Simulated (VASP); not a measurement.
Set up this calculation in VASP 6.6.1, as the native input.

* Task: single point
* Functional: PBE
* Potentials or basis: VASP PAW PBE potentials, release 64 (Rb_sv)
* Cutoff: 520 eV
* k mesh: 12 × 12 × 2
* Occupations: gaussian, width 0.1 eV
* Spin: no spin polarisation
* Dipole correction: no
* Further INCAR settings: ALGO = Fast; EDIFF = 1e-07; NBANDS = 36

The structure of Rb lies in POSCAR:

```
Rb
1.0
    5.0572382096      0.0000000000      0.0000000000
   -2.5286191048      4.3796967625      0.0000000000
    0.0000000000      0.0000000000     24.7242126770
Rb
6
Direct
    0.0000000000      0.0000000000      0.0000000000
    0.3333333333      0.6666666667      0.1666666667
    0.6666666667      0.3333333333      0.3333333333
    0.3333333333      0.6666666667      0.5000000000
    0.6666666667      0.3333333333      0.6666666667
    0.3333333333      0.6666666667      0.8333333333
```

These files were run (other wordings do the same):

INCAR

```
SYSTEM = Rb
ALGO = Fast
EDIFF = 1E-7
ENCUT = 520
GGA = PE
ISIF = 2
ISMEAR = 0
LASPH = .TRUE.
LCHARG = .FALSE.
LREAL = .FALSE.
LWAVE = .FALSE.
NBANDS = 36
NELM = 60
PREC = Accurate
SIGMA = 0.1
```

KPOINTS

```
k-points
0
G
  12 12 2
  0 0 0
```

Potentials or basis: VASP PAW PBE potentials, release 64 (Rb_sv).

Run with:

```bash
$ cat potpaw_PBE.64/Rb_sv/POTCAR > POTCAR
$ mpirun -np 1 vasp_std > vasp.out
```

It gave:

The pressure is 0.0 GPa and the band gap on the k mesh is zero (bands 27 and 28 overlap by 2.09 eV).

Wall time 32 min on 1 thread of Intel(R) Xeon(R) Platinum 8259CL CPU @ 2.50GHz (Skylake/Cascade Lake) (shared host), peak memory 0.93 GiB.
